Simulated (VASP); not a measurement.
# PmAs (Pm-3m) in VASP: notebook

PmAs is run at these levels: PBE; tasks: single point.

All numbers are computed with VASP 6.6.1; they aren't measurements. Logs are shortened: lines on timing, memory, paths and dates and some standing lists are left out, and cuts for length are marked.

## (1) The cell of the first run

The structure is cubic, space group Pm-3m (No. 221). The conventional cell has a = 3.571 Å, b = 3.571 Å, c = 3.571 Å, α = 90.00°, β = 90.00°, γ = 90.00°. Within 4.1 Å of Pm (site symmetry m-3m) lie 8 As at 3.09 Å and 6 Pm at 3.57 Å. Within 4.1 Å of As (site symmetry m-3m) lie 8 Pm at 3.09 Å and 6 As at 3.57 Å.

## (2) Single point, PBE, collinear spin, ferromagnetic start

Contents of INCAR:

```
SYSTEM = PmAs
PREC = Accurate ; ENCUT = 520
EDIFF = 1E-6 ; ISMEAR = 0
SIGMA = 0.05 ; LREAL = .FALSE.
LASPH = .TRUE. ; NELM = 150
ALGO = Normal ; ISIF = 2
LWAVE = .FALSE. ; LCHARG = .FALSE.
ISPIN = 2 ; MAGMOM = 4 0
LORBIT = 11 ; LMAXMIX = 6
GGA = PE ; NBANDS = 21
```

Contents of KPOINTS:

```
Automatic mesh
0
G
  10 10 10
  0 0 0
```

Contents of POSCAR:

```
PmAs
1.0
    3.5714887652      0.0000000000      0.0000000000
    0.0000000000      3.5714887652      0.0000000000
    0.0000000000      0.0000000000      3.5714887652
Pm As
1 1
Direct
    0.0000000000      0.0000000000      0.0000000000
    0.5000000000      0.5000000000      0.5000000000
```

Potentials or basis: VASP PAW PBE potentials, release 64 (Pm, As).

Command:

```sh
$ cat potpaw_PBE.64/Pm/POTCAR potpaw_PBE.64/As/POTCAR > POTCAR
$ mpirun -np 1 vasp_std > vasp.out
```

OUTCAR:

```text
SYSTEM = PmAs
   PREC = Accurate
   ENCUT = 520
   EDIFF = 1E-6
   ISMEAR = 0
   LREAL = .FALSE.
   LASPH = .TRUE.
   NELM = 150
   ISIF = 2
   ISPIN = 2
   LORBIT = 11
   GGA = PE

 ion  position               nearest neighbor table
   1  0.000  0.000  0.000-   2 3.09   2 3.09   2 3.09   2 3.09   2 3.09   2 3.09   2 3.09   2 3.09

   2  0.500  0.500  0.500-   1 3.09   1 3.09   1 3.09   1 3.09   1 3.09   1 3.09   1 3.09   1 3.09

  LATTYP: Found a simple cubic cell.
 ALAT       =     3.5714887652

  Lattice vectors:

 A1 = (   3.5714887652,   0.0000000000,   0.0000000000)
 A2 = (   0.0000000000,   3.5714887652,   0.0000000000)
 A3 = (   0.0000000000,   0.0000000000,   3.5714887652)

Analysis of symmetry for initial positions (statically):
=====================================================================
 Subroutine PRICEL returns:
 Original cell was already a primitive cell.

 Routine SETGRP: Setting up the symmetry group for a
 simple cubic supercell.

 Subroutine GETGRP returns: Found 48 space group operations
 (whereof 48 operations were pure point group operations)
 out of a pool of 48 trial point group operations.

The static configuration has the point symmetry O_h .

Analysis of symmetry for dynamics (positions and initial velocities):
=====================================================================
 Subroutine PRICEL returns:
 Original cell was already a primitive cell.

 Routine SETGRP: Setting up the symmetry group for a
 simple cubic supercell.

 Subroutine GETGRP returns: Found 48 space group operations
 (whereof 48 operations were pure point group operations)
 out of a pool of 48 trial point group operations.

The dynamic configuration has the point symmetry O_h .

Analysis of structural, dynamic, and magnetic symmetry:
=====================================================================
 Subroutine PRICEL returns:
 Original cell was already a primitive cell.

 Routine SETGRP: Setting up the symmetry group for a
 simple cubic supercell.

 Subroutine GETGRP returns: Found 48 space group operations
 (whereof 48 operations were pure point group operations)
 out of a pool of 48 trial point group operations.

The overall configuration has the point symmetry O_h .

 Subroutine INISYM returns: Found 48 space group operations
 (whereof 48 operations are pure point group operations),
 and found     1 'primitive' translations

----------------------------------------------------------------------------------------

                                     Primitive cell

  volume of cell :      45.5562

  direct lattice vectors                    reciprocal lattice vectors
     3.571488765  0.000000000  0.000000000     0.279995281  0.000000000  0.000000000
     0.000000000  3.571488765  0.000000000     0.000000000  0.279995281  0.000000000
     0.000000000  0.000000000  3.571488765     0.000000000  0.000000000  0.279995281

  length of vectors
     3.571488765  3.571488765  3.571488765     0.279995281  0.279995281  0.279995281

  position of ions in fractional coordinates (direct lattice)
     0.000000000  0.000000000  0.000000000
     0.500000000  0.500000000  0.500000000

  ion indices of the primitive-cell ions
   primitive index   ion index
                 1           1
                 2           2

----------------------------------------------------------------------------------------

 KPOINTS: Automatic mesh

Automatic generation of k-mesh.
 Grid dimensions read from file:
 generate k-points for:   10   10   10

 Generating k-lattice:

  Cartesian coordinates                     Fractional coordinates (reciprocal lattice)
     0.027999528  0.000000000  0.000000000     0.100000000  0.000000000  0.000000000
     0.000000000  0.027999528  0.000000000     0.000000000  0.100000000  0.000000000
     0.000000000  0.000000000  0.027999528     0.000000000  0.000000000  0.100000000

  Length of vectors
     0.027999528  0.027999528  0.027999528

  Shift w.r.t. Gamma in fractional coordinates (k-lattice)
     0.000000000  0.000000000  0.000000000

 Subroutine IBZKPT returns following result:
 ===========================================

 Found     56 irreducible k-points:

 Following reciprocal coordinates:
            Coordinates               Weight
  0.000000  0.000000  0.000000      1.000000
  0.100000  0.000000  0.000000      6.000000
  0.200000  0.000000  0.000000      6.000000
  0.300000  0.000000  0.000000      6.000000
  0.400000  0.000000  0.000000      6.000000
  0.500000  0.000000  0.000000      3.000000
[... 16 lines left out ...]
  0.200000  0.100000  0.100000     24.000000
  0.300000  0.100000  0.100000     24.000000
 [... further k-points ...]
   k-points           NKPTS =     56   k-points in BZ     NKDIM =     56   number of bands    NBANDS=     21
   number of dos      NEDOS =    301   number of ions     NIONS =      2
   total plane-waves  NPLWV =  21952
   dimension x,y,z NGX =    28 NGY =   28 NGZ =   28
   dimension x,y,z NGXF=    56 NGYF=   56 NGZF=   56
   ions per type =               1   1
   NGX,Y,Z   is equivalent  to a cutoff of  13.03, 13.03, 13.03 a.u.
   NGXF,Y,Z  is equivalent  to a cutoff of  26.07, 26.07, 26.07 a.u.
 SYSTEM =  PmAs
   PREC   = accura    normal or accurate (medium, high low for compatibility)
   ISTART =      0    job   : 0-new  1-cont  2-samecut
   ICHARG =      2    charge: 1-file 2-atom 10-const
   ISPIN  =      2    spin polarized calculation?
   LNONCOLLINEAR =      F non collinear calculations
   LSORBIT =      F    spin-orbit coupling
   LASPH  =      T    aspherical Exc in radial PAW
   ENCUT  =  520.0 eV  38.22 Ry    6.18 a.u.   6.64  6.64  6.64*2*pi/ulx,y,z
   NELM   =    150;   NELMIN=  2; NELMDL= -5     # of ELM steps
   EDIFF  = 0.1E-05   stopping-criterion for ELM
   LREAL  =      F    real-space projection
   EDIFFG = 0.1E-04   stopping-criterion for IOM
   NSW    =      0    number of steps for IOM
   IBRION =     -1    ionic relax: 0-MD 1-quasi-New 2-CG
   NFREE  =      0    steps in history (QN), initial steepest desc. (CG)
   ISIF   =      2    stress and relaxation
   ISYM   =      2    0-nonsym 1-usesym 2-fastsym
   POTIM  = 0.5000    time-step for ionic-motion
   TEBEG  =    0.0;   TEEND  =   0.0 temperature during run
   PSTRESS=    0.0 pullay stress
   NELECT =      20.0000    total number of electrons
   NUPDOWN=      -1.0000    fix difference up-down
   EMIN   =  10.00;   EMAX   =-10.00  energy-range for DOS
   EFERMI =   0.00;   METHOD = LEGACY
   ISMEAR =     0;   SIGMA  =   0.05  broadening in eV -4-tet -1-fermi 0-gaus
   EFERMI_NEDOS =   21; number of points for ismear=-14 and -15
   IALGO  =     38    algorithm
   IMIX   =      4    mixing-type and parameters
     AMIX     =   0.40;   BMIX     =  1.00
     AMIX_MAG =   1.60;   BMIX_MAG =  1.00
  volume/ion in A,a.u.               =      22.78       153.71
  Fermi-wavevector in a.u.,A,eV,Ry     =   1.244234  2.351262 21.063441  1.548119
  Thomas-Fermi vector in A             =   2.378510
   LORBIT       =     11    0 simple, 1 ext, 2 COOP (PROOUT), +10 PAW based schemes
   GGA     = PE    functional components
   LHFCALC =     F    Hartree Fock is set to
   AEXX    =    0.0000 exact exchange contribution
   IVDW    =     0    specifies the selected vdW correction
   LEPSILON=     F    determine dielectric tensor
   LRPA    =     F    only Hartree local field effects (RPA)
 spin polarized calculation
 Gauss-broadening in eV      SIGMA  =   0.05
  energy-cutoff  :      520.00
  volume of cell :       45.56
 maximum number of plane-waves:      1248
 NGX is ok and might be reduce to    28
   NGX = 13   NGY = 13   NGZ = 13

 number of electron      20.0000012 magnetization       4.1314214

 Free energy of the ion-electron system (eV)
  ---------------------------------------------------
  ext. energy  EPLUGINS =         0.00000000
  ---------------------------------------------------
  free energy    TOTEN  =       -14.47724803 eV

  energy without entropy =      -14.46208157  energy(sigma->0) =      -14.46966480

 E-fermi :   7.1145     XC(G=0): -10.8502

 val. band max:        7.1111874252   @ k =   0.2000   0.2000   0.1000
 cond. band min:       7.1203626165   @ k =   0.4000   0.3000   0.1000
 fundamental gap:      0.0091751913
 Fermi energy:         7.1145324294

 spin component 1

 k-point     1 :       0.0000    0.0000    0.0000
  band No.  band energies     occupation
      1     -31.5569      1.00000
      2     -11.6606      1.00000
      3     -11.6606      1.00000
      4     -11.6606      1.00000
      5      -4.1680      1.00000
      6       6.1868      1.00000
[... 13 lines left out ...]
     20      11.9324      0.00000
     21      11.9324      0.00000
[... 529 lines left out ...]
 k-point    24 :       0.3000    0.1000    0.1000
  band No.  band energies     occupation
      1     -31.5127      1.00000
      2     -12.1930      1.00000
      3     -11.6843      1.00000
      4     -11.6660      1.00000
      5      -3.0701      1.00000
      6       3.7871      1.00000
[... 13 lines left out ...]
     20      13.4080      0.00000
     21      15.2945      0.00000

 [... further k-points ...]

 spin component 2

 k-point     1 :       0.0000    0.0000    0.0000
  band No.  band energies     occupation
      1     -29.5742      1.00000
      2     -10.2318      1.00000
      3     -10.2318      1.00000
      4     -10.2318      1.00000
      5      -4.3367      1.00000
      6       7.0148      0.99761
[... 13 lines left out ...]
     20      12.5390      0.00000
     21      12.5390      0.00000
[... 529 lines left out ...]
 k-point    24 :       0.3000    0.1000    0.1000
  band No.  band energies     occupation
      1     -29.5229      1.00000
      2     -10.8633      1.00000
      3     -10.2578      1.00000
      4     -10.2314      1.00000
      5      -3.1923      1.00000
      6       3.8851      1.00000
[... 13 lines left out ...]
     20      13.8314      0.00000
     21      15.5723      0.00000

 [... further k-points ...]
[... 5 lines left out ...]
  --------------------------------------------------------------------------------------
  -------------------------------------------------------------------------------------
  Total        1.6744423      1.6744423      1.6744423     -0.0000000     -0.0000000      0.0000000
  in kB       58.8888257     58.8888257     58.8888257     -0.0000000     -0.0000000      0.0000000
  external PRESSURE =      58.8888257 kB  Pullay stress =       0.0000000 kB

 VOLUME and BASIS-vectors are now :
 -----------------------------------------------------------------------------
  energy-cutoff  :      520.00
  volume of cell :       45.56
      direct lattice vectors                 reciprocal lattice vectors
     3.571488765  0.000000000  0.000000000     0.279995281  0.000000000  0.000000000
     0.000000000  3.571488765  0.000000000     0.000000000  0.279995281  0.000000000
     0.000000000  0.000000000  3.571488765     0.000000000  0.000000000  0.279995281

 POSITION                                       TOTAL-FORCE (eV/Angst)
 -----------------------------------------------------------------------------------
      0.00000      0.00000      0.00000         0.000000      0.000000      0.000000
      1.78574      1.78574      1.78574         0.000000      0.000000      0.000000
 -----------------------------------------------------------------------------------
    total drift:                               -0.000000      0.000000     -0.000000

  FREE ENERGIE OF THE ION-ELECTRON SYSTEM (eV)
  ---------------------------------------------------
  free  energy   TOTEN  =       -14.4772480274 eV

  energy  without entropy=      -14.4620815738  energy(sigma->0) =      -14.46966480

 total charge

# of ion       s       p       d       f       tot
--------------------------------------------------
    1        2.014   5.553   0.497   4.331  12.395
    2        1.229   1.576   0.021   0.000   2.827
--------------------------------------------------
tot          3.243   7.129   0.518   4.331  15.222

 magnetization (x)

# of ion       s       p       d       f       tot
--------------------------------------------------
    1       -0.011   0.002   0.055   4.214   4.260
    2       -0.010  -0.197   0.003   0.000  -0.203
--------------------------------------------------
tot         -0.021  -0.194   0.058   4.214   4.057
```

Run time: 94 s. Hardware: 1 thread of AMD EPYC 7R13 (Zen 3), shared host; peak memory 0.22 GiB.

Results:

```yaml
Free_energy: -14.4772 eV
Pressure: 5.9 GPa
Net_moment: 4.13 μB per cell
Site_moments: Pm +4.26; As -0.20 μB
Valence_electrons_inside_the_program's_atomic_spheres: Pm 12.39; As 2.83
```

Caveat: the magnetic or orbital state may not be the lowest; spin-orbit coupling is left out, which moves the levels of the heavy elements; without U or exact exchange the f levels are misplaced, which can close gaps and shift moments and volumes. The state reached can hang on the start; a lower one may exist.

## (3) Single point, PBE, collinear spin, ferromagnetic start

This run uses another cell than the first one, of 24.83 Å³/atom, 1.090 times its volume.

Contents of INCAR:

```
PREC = Accurate ; ENCUT = 520
EDIFF = 1E-7 ; ISMEAR = 0
SIGMA = 0.05 ; LREAL = F
LASPH = T ; NELM = 150
ALGO = Normal ; ISIF = 2
LWAVE = F ; LCHARG = F
ISPIN = 2 ; MAGMOM = 4.8 0
LORBIT = 11 ; LMAXMIX = 6
GGA = PE ; NBANDS = 21
```

Contents of KPOINTS:

```
regular mesh
0
Gamma
  10 10 10
```

Contents of POSCAR:

```
PmAs
1.0
    3.6757483555      0.0000000000      0.0000000000
    0.0000000000      3.6757483555      0.0000000000
    0.0000000000      0.0000000000      3.6757483555
Pm As
1 1
Direct
    0.0000000000      0.0000000000      0.0000000000
    0.5000000000      0.5000000000      0.5000000000
```

Potentials or basis: VASP PAW PBE potentials, release 64 (Pm, As).

Command:

```sh
$ cat potpaw_PBE.64/Pm/POTCAR potpaw_PBE.64/As/POTCAR > POTCAR
$ mpirun -np 1 vasp_std > vasp.out
```

It took 2.2 min on 1 thread of AMD EPYC 7R13 (Zen 3), shared host; peak memory 0.22 GiB.

The run converged. Its results:

| Item | Value |
| --- | --- |
| Free energy | -14.5517 eV |
| Pressure | 0.2 GPa |
| Net moment | 4.19 μB per cell |
| Site moments | Pm +4.30; As -0.18 μB |
| Valence electrons inside the program's atomic spheres | Pm 12.34; As 2.78 |

Levels at points of the mesh, in eV from the Fermi level:
Spin up:
```tsv
k point	band 9	band 10	band 11	band 12	band 13	band 14	band 15	band 16
(0.00, 0.00, 0.00)	-0.85	-0.48	-0.48	-0.04	-0.04	-0.04	1.11	1.11
(0.50, 0.00, 0.00)	-0.58	-0.58	-0.58	-0.58	-0.20	0.04	0.04	0.44
(0.50, 0.50, 0.00)	-0.68	-0.68	-0.51	-0.11	0.12	0.15	0.15	1.87
(0.50, 0.50, 0.50)	-0.77	-0.67	-0.67	-0.67	0.10	0.10	0.10	5.33
```
Spin down:
```csv
k point,band 4,band 5,band 6,band 7,band 8,band 9,band 10,band 11,band 12,band 13
"(0.00, 0.00, 0.00)",-17.46,-11.08,0.15,0.15,0.27,0.27,0.27,2.29,2.29,2.29
"(0.50, 0.00, 0.00)",-17.38,-9.67,-4.37,-0.61,-0.61,1.25,1.92,2.37,2.37,2.81
"(0.50, 0.50, 0.00)",-17.32,-9.91,-2.22,-2.22,0.53,0.70,2.46,2.46,2.52,2.88
"(0.50, 0.50, 0.50)",-17.87,-8.99,-3.71,-3.71,-3.71,2.49,2.49,2.49,2.91,2.91
```

Caveat: the magnetic or orbital state may not be the lowest; spin-orbit coupling is left out, which moves the levels of the heavy elements; without U or exact exchange the f levels are misplaced, which can close gaps and shift moments and volumes. The state reached can hang on the start; a lower one may exist.
